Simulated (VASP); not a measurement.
# KAs2 (P4/mmm) in VASP: a series of runs, part 2 of 2

VASP 6.6.1. The steps go on from the part before.

## Step 4: Single point, PBE

This run uses another cell than the first one, of 21.06 Å³/atom.

INCAR

```
SYSTEM = KAs2
  ALGO = Normal
  EDIFF = 1E-6
  ENCUT = 520
  GGA = PE
  ISIF = 2
  ISMEAR = 0
  LASPH = .TRUE.
  LCHARG = .TRUE.
  LELF = .TRUE.
  LREAL = .FALSE.
  LVHAR = .TRUE.
  LWAVE = .FALSE.
  NBANDS = 16
  NELM = 100
  PREC = Accurate
  SIGMA = 0.1
```

KPOINTS

```
k-points
0
G
  4 4 4
  0 0 0
```

POSCAR

```
KAs2
1.0
    3.7707963200      0.0000000000      0.0000000000
    0.0000000000      3.7707963200      0.0000000000
    0.0000000000      0.0000000000      4.4437235600
K As
1 2
Direct
    0.0000000000      0.0000000000      0.5000000000
    0.0000000000      0.5000000000      0.0000000000
    0.5000000000      0.0000000000      0.0000000000
```

Potentials or basis: VASP PAW PBE potentials, release 64 (K_sv, As).

The run is started by

```console
$ cat potpaw_PBE.64/K_sv/POTCAR potpaw_PBE.64/As/POTCAR > POTCAR
$ mpirun -np 1 vasp_std > vasp.out
```

OUTCAR:

```text
SYSTEM = KAs2
   EDIFF = 1E-6
   ENCUT = 520
   GGA = PE
   ISIF = 2
   ISMEAR = 0
   LASPH = .TRUE.
   LREAL = .FALSE.
   NELM = 100
   PREC = Accurate

 ion  position               nearest neighbor table
   1  0.000  0.000  0.500-   2 2.91   3 2.91   2 2.91   3 2.91   2 2.91   2 2.91   3 2.91   3 2.91

   2  0.000  0.500  0.000-   3 2.67   3 2.67   3 2.67   3 2.67   1 2.91   1 2.91   1 2.91   1 2.91

   3  0.500  0.000  0.000-   2 2.67   2 2.67   2 2.67   2 2.67   1 2.91   1 2.91   1 2.91   1 2.91

  LATTYP: Found a simple tetragonal cell.
 ALAT       =     3.7707963200
 C/A-ratio  =     1.1784575943

  Lattice vectors:

 A1 = (   3.7707963200,   0.0000000000,   0.0000000000)
 A2 = (   0.0000000000,   3.7707963200,   0.0000000000)
 A3 = (   0.0000000000,   0.0000000000,   4.4437235600)

Analysis of symmetry for initial positions (statically):
=====================================================================
 Subroutine PRICEL returns:
 Original cell was already a primitive cell.

 Routine SETGRP: Setting up the symmetry group for a
 simple tetragonal supercell.

 Subroutine GETGRP returns: Found 16 space group operations
[... 159 lines left out ...]

 E-fermi :   4.0634     XC(G=0):  -9.8131

 val. band max:        4.0470339662   @ k =   0.5000   0.0000   0.0000
 cond. band min:       4.0848730085   @ k =   0.2500   0.2500   0.5000
 fundamental gap:      0.0378390423
 Fermi energy:         4.0633825331

 k-point     1 :       0.0000    0.0000    0.0000
  band No.  band energies     occupation
      1     -25.4921      2.00000
      2      -9.4278      2.00000
      3      -9.2994      2.00000
      4      -9.0083      2.00000
      5      -9.0083      2.00000
      6      -2.2923      2.00000
[... 319 lines left out ...]
      3      -9.3425      2.00000
      4      -9.3425      2.00000
      5      -5.9341      2.00000
      6      -5.9341      2.00000
[... 8 lines left out ...]
     15      12.4800      0.00000
     16      12.6091      0.00000

------------------------ aborting loop because EDIFF is reached ----------------------------------------

  FORCE on cell =-STRESS in cart. coord.  units (eV):
  Direction    XX          YY          ZZ          XY          YZ          ZX
  --------------------------------------------------------------------------------------
  -------------------------------------------------------------------------------------
  Total        4.2117064      4.2117064     12.8347638      0.0000000     -0.0000000      0.0000000
  in kB      106.7961234    106.7961234    325.4507524      0.0000000     -0.0000000      0.0000000
  external PRESSURE =     179.6809997 kB  Pullay stress =       0.0000000 kB

 VOLUME and BASIS-vectors are now :
 -----------------------------------------------------------------------------
  energy-cutoff  :      520.00
  volume of cell :       63.18
      direct lattice vectors                 reciprocal lattice vectors
     3.770796320  0.000000000  0.000000000     0.265195973  0.000000000  0.000000000
     0.000000000  3.770796320  0.000000000     0.000000000  0.265195973  0.000000000
     0.000000000  0.000000000  4.443723560     0.000000000  0.000000000  0.225036501

 POSITION                                       TOTAL-FORCE (eV/Angst)
 -----------------------------------------------------------------------------------
      0.00000      0.00000      2.22186         0.000000      0.000000      0.000000
      0.00000      1.88540      0.00000         0.000000      0.000000      0.000000
      1.88540      0.00000      0.00000         0.000000      0.000000      0.000000
 -----------------------------------------------------------------------------------
    total drift:                               -0.000000     -0.000000     -0.000000

  FREE ENERGIE OF THE ION-ELECTRON SYSTEM (eV)
  ---------------------------------------------------
  free  energy   TOTEN  =        -9.2777576404 eV

  energy  without entropy=       -9.2606975653  energy(sigma->0) =       -9.26922760
```

OSZICAR:

```text
N       E                     dE             d eps       ncg     rms          rms(c)
DAV:   1     0.101789666791E+03    0.10179E+03   -0.83874E+03   576   0.103E+03
DAV:   2    -0.345143643885E+01   -0.10524E+03   -0.10131E+03   760   0.259E+02
DAV:   3    -0.929058983883E+01   -0.58392E+01   -0.58210E+01  1056   0.480E+01
DAV:   4    -0.933915650411E+01   -0.48567E-01   -0.48562E-01   728   0.409E+00
DAV:   5    -0.934000314957E+01   -0.84665E-03   -0.84663E-03   912   0.390E-01    0.119E+01
DAV:   6    -0.928538386257E+01    0.54619E-01   -0.46686E-02   696   0.142E+00    0.747E+00
DAV:   7    -0.927772001833E+01    0.76638E-02   -0.96704E-02   736   0.194E+00    0.317E-01
DAV:   8    -0.927762163799E+01    0.98380E-04   -0.18800E-02   656   0.105E+00    0.170E-01
DAV:   9    -0.927748174850E+01    0.13989E-03   -0.83220E-04   776   0.213E-01    0.798E-02
DAV:  10    -0.927776190181E+01   -0.28015E-03   -0.43422E-04   632   0.115E-01    0.800E-02
DAV:  11    -0.927775476059E+01    0.71412E-05   -0.41121E-05   760   0.489E-02    0.119E-02
DAV:  12    -0.927775632010E+01   -0.15595E-05   -0.37962E-06   672   0.122E-02    0.759E-03
DAV:  13    -0.927775770122E+01   -0.13811E-05   -0.37210E-06   624   0.994E-03    0.289E-03
DAV:  14    -0.927775764042E+01    0.60799E-07   -0.27102E-07   584   0.399E-03
   1 F= -.92777576E+01 E0= -.92692276E+01  d E =-.170601E-01
```

stdout:

```text
POSCAR found type information on POSCAR K As
 POSCAR found :  2 types and       3 ions
 scaLAPACK will be used
 LDA part: xc-table for (Slater+PW92), standard interpolation
 POSCAR, INCAR and KPOINTS ok, starting setup
 FFT: planning ... GRIDC
 FFT: planning ... GRID_SOFT
 FFT: planning ... GRID
 WAVECAR not read
 entering main loop
```

Run time: 9.4 s. Hardware: 1 thread of Intel Xeon 6975P-C (Granite Rapids), shared host; peak memory 0.17 GiB.

Results:

- Free energy: -9.2778 eV
- Pressure: 18.0 GPa
- Band gap on the k mesh: zero (an odd number of electrons rules out a gap without spin polarisation)

Stress tensor (GPa, compression positive):
```
10.68  0.00  0.00
 0.00 10.68  0.00
 0.00  0.00 32.55
```

Caveat: the k points lie up to 0.42 Å⁻¹ apart, too coarse for converged energies and pressures of a metal; an odd number of electrons without spin polarisation forces a metal; a magnetic or distorted state may lie lower.

## Step 5: Summary

| task | cell | cutoff (eV) | gap on the mesh (eV) | pressure (GPa) |
| --- | --- | --- | --- | --- |
| single point | a = 3.843, b = 3.843, c = 5.704 Å, 3 atoms | 520 | none | 0.0 |
| relaxation of cell and atoms | relaxed from a = 3.771, b = 3.771, c = 4.444 Å, 3 atoms | 600 | none | 0.0 |
| single point | a = 3.771, b = 3.771, c = 4.444 Å, 3 atoms | 520 | none | 18.0 |

Alike in all rows: level PBE; potentials or basis VASP PAW PBE potentials, release 64 (K_sv, As); no spin polarisation; k mesh 4 × 4 × 4; smearing gaussian 0.1 eV.

Caveats: all runs use coarse meshes; an odd number of electrons without spin polarisation forces a metal; a magnetic or distorted state may lie lower; the volume moved by over 15 % at a fixed basis, so the end points are rough (at least some runs).

Total energies depend on the potentials used, so only differences within one code and one set of settings carry meaning.

The gap in the log of VASP goes by the Fermi energy; the results here count the filled bands.